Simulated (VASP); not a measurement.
Here is a VASP 6.6.1 calculation.

Contents of INCAR:

```
SYSTEM = TePt
ALGO     = Normal         ! electronic algorithm
EDIFF    = 1E-6           ! SCF threshold, eV
ENCUT    = 500            ! plane-wave cutoff, eV
GGA      = PS             ! functional
GGA_COMPAT= .False.      
ISIF     = 2              ! what is computed and relaxed
ISMEAR   = 0              ! smearing method
IVDW     = 12             ! dispersion correction
LASPH    = .True.         ! aspherical terms in the spheres
LCHARG   = .False.        ! write CHGCAR
LREAL    = .False.        ! projectors in reciprocal space
LWAVE    = .False.        ! write WAVECAR
NBANDS   = 24             ! bands
NELM     = 120            ! most SCF steps
PREC     = Accurate       ! precision mode
SIGMA    = 0.1            ! smearing width, eV
```

KPOINTS

```
k-points
0
Gamma
  6 6 6
  0 0 0
```

Contents of POSCAR:

```
TePt
1.0
    1.9815661262      1.1440577364      6.6610334788
   -1.9815661262      1.1440577364      6.6610334788
    0.0000000000     -2.2881154728      6.6610334788
Te Pt
2 2
Direct
    0.5980000000      0.5980000000      0.5980000000
    0.4020000000      0.4020000000      0.4020000000
    0.8703333333      0.8703333333      0.8703333333
    0.1296666667      0.1296666667      0.1296666667
```

Potentials or basis: VASP PAW PBE potentials, release 64 (Te, Pt).

Command:

```console
$ cat potpaw_PBE.64/Te/POTCAR potpaw_PBE.64/Pt/POTCAR > POTCAR
$ mpirun -np 1 vasp_std > vasp.out
```

Question: Estimate the pressure.

Answer: -4.3 GPa.

Question: What does it give for the dispersion energy per atom?

Answer: -0.550 eV.

Question: Estimate the band gap on the k mesh.

Answer: Zero (bands 16 and 17 overlap by 2.41 eV).

Stress tensor (GPa, compression positive):
```
-4.22  0.00  0.00
 0.00 -4.22  0.00
 0.00  0.00 -4.60
```

Caveat: the cell stands under tension; the PAW data sets were made with another functional, which shifts forces and pressure a little; spin-orbit coupling is left out, which moves the levels of the heavy elements.

Cost: the PBEsol+D3(BJ) single point behind this (4 atoms in its input) needed 4.6 min of wall time on one MPI rank of Intel Xeon 8259CL. The host was shared, so the time is rough.
